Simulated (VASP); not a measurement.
Runs of VASP 6.6.1 on ZnAu. The structure is that of space group Pm-3m (No. 221), or close to it. The cells are those of the table. 

```csv
task,level,potentials or basis,cell,k mesh,cutoff (eV),gap on the mesh (eV),pressure (GPa)
single point,r2SCAN,"VASP PAW PBE potentials, release 64 (Au, Zn)","a = 3.148 Å, 2 atoms",10 × 10 × 10,520,none,0.3
single point,r2SCAN,"VASP PAW PBE potentials, release 64 (Au, Zn)","a = 3.148 Å, 2 atoms",11 × 11 × 11,520,none,0.3
single point,LDA,"VASP PAW LDA potentials, release 64 (Au, Zn)","a = 3.095 Å, 2 atoms",10 × 10 × 10,520,none,(a)
single point,PBEsol,"VASP PAW PBE potentials, release 64 (Au, Zn)","a = 3.128 Å, 2 atoms",10 × 10 × 10,520,none,0.1
relaxation of cell and atoms,PBE,"VASP PAW PBE potentials, release 64 (Au, Zn)","relaxed from a = 3.178 Å, 2 atoms",10 × 10 × 10,600,none,-0.1
```

Alike in all rows: no spin polarisation; smearing fermi-dirac 0.1 eV.

Task: Estimate the missing entries.

Result: (a) 0.7.

Caveats: spin-orbit coupling is left out, which moves the levels of the heavy elements; the PAW data sets were made with another functional, which shifts forces and pressure a little (at least some runs).

A k mesh can miss the band edges, and the runs leave out spin-orbit coupling on Au.

A gap of «none» marks levels without a gap at the run's occupations.

Wall times with 2 atoms in the input: PBEsol single point, 7.1 s; LDA single point, 12 s; PBE cell relaxation, 40 s; r2SCAN single point (2 runs), 67 to 77 s each. They ran on one MPI rank of AMD EPYC 7R13 (Zen 3) or Intel Xeon 8481C. Launch command: `mpirun -np 1 vasp_std > vasp.out`. This isn't a like-for-like benchmark. The hosts were shared, so the times are rough.
